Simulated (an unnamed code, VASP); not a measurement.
# SrMg2O3 in VASP and in the unnamed code

POSCAR

```
SrMg2O3
1.0
   -1.6318570444      1.6318570444      6.6406930248
    1.6318570444     -1.6318570444      6.6406930248
    1.6318570444      1.6318570444     -6.6406930248
Mg O Sr
2 3 1
Direct
    0.8252827387      0.8252827387      0.0000000000
    0.1747172613      0.1747172613      0.0000000000
    0.6787207081      0.6787207081      0.0000000000
    0.0000000000      0.0000000000      0.0000000000
    0.3212792919      0.3212792919      0.0000000000
    0.5000000000      0.5000000000      0.0000000000
```

The input INCAR.step1:

```
PREC = Accurate ; ENCUT = 520
ISMEAR = 0 ; SIGMA = 0.01
LREAL = False ; LASPH = True
NELM = 100 ; NBANDS = 25
GGA = PE ; ALGO = Normal
EDIFF = 1E-4 ; LWAVE = True
LCHARG = False
```

Contents of INCAR.step2:

```
PREC = Accurate ; ENCUT = 520
EDIFF = 1E-7 ; ISMEAR = 0
SIGMA = 0.01 ; LREAL = False
LASPH = True ; NELM = 100
ALGO = Normal ; ISIF = 2
LWAVE = False ; LCHARG = False
METAGGA = R2SCAN ; LMIXTAU = True
NBANDS = 25 ; ISTART = 1
```

KPOINTS

```
Automatic mesh
0
Gamma
  8 8 8
```

Input for the unnamed code:

```yaml
crystal:
  lattice:
    - [-1.6318570444, 1.6318570444, 6.6406930248]
    - [1.6318570444, -1.6318570444, 6.6406930248]
    - [1.6318570444, 1.6318570444, -6.6406930248]
  atoms:
    - { symbol: Mg, position: [0.8252827387, 0.8252827387, 0.0] }
    - { symbol: O, position: [0.6787207081, 0.6787207081, 0.0] }
    - { symbol: Mg, position: [0.1747172613, 0.1747172613, 0.0] }
    - { symbol: O, position: [0.0, 0.0, 0.0] }
    - { symbol: Sr, position: [0.5, 0.5, 0.0] }
    - { symbol: O, position: [0.3212792919, 0.3212792919, 0.0] }
kpoints:
  mp_grid: { grid: [8, 8, 8] }
hamiltonian:
  xc: r2scan
scf:
  occupations: { method: fixed }
  n_extra_bands: 5
output:
  forces: true
  stress: true
  eigenvalues: true
```

Alike in both runs: task single point; functional r2SCAN; k mesh 8 × 8 × 8; no spin polarisation.

```csv
,VASP,unnamed code
version,VASP 6.6.1,unnamed code
potentials or method,"VASP PAW PBE potentials, release 64 (Mg, O, Sr_sv)","plane waves, PAW"
plane-wave cutoff (eV),520,500
occupations,"gaussian, width 0.01 eV",fixed
valence electrons in the cell,32,48
```

|  | VASP | unnamed code | unnamed code less VASP |
| --- | --- | --- | --- |
| gap on the k mesh at the Fermi level (eV) | 3.37 | 3.39 | +0.021 |
| pressure (GPa) | 9.1 | 8.9 | -0.28 |
| rms of the force components (eV/Å) | 0.096 | 0.107 | +0.0111 |

VASP's potentials were made for PBE, not for r2SCAN. VASP's potentials hold 32 valence electrons a cell and the unnamed code's 48, so a difference there can come from the potentials and not from the codes.

Time and hardware:

- unnamed code: 8.4 s of wall time on 2 threads of an Arm Neoverse V1, started by `dft run input.yaml --threads 2 --pin off --max-ram 3686MiB --backend cpu --events-out ev --progress --plain --runs-dir out`.

Each time is that of a single run on a shared host, so it is rough. A time includes anything else that the run computed. The unnamed code was a development build. These times show the scale of the cost.
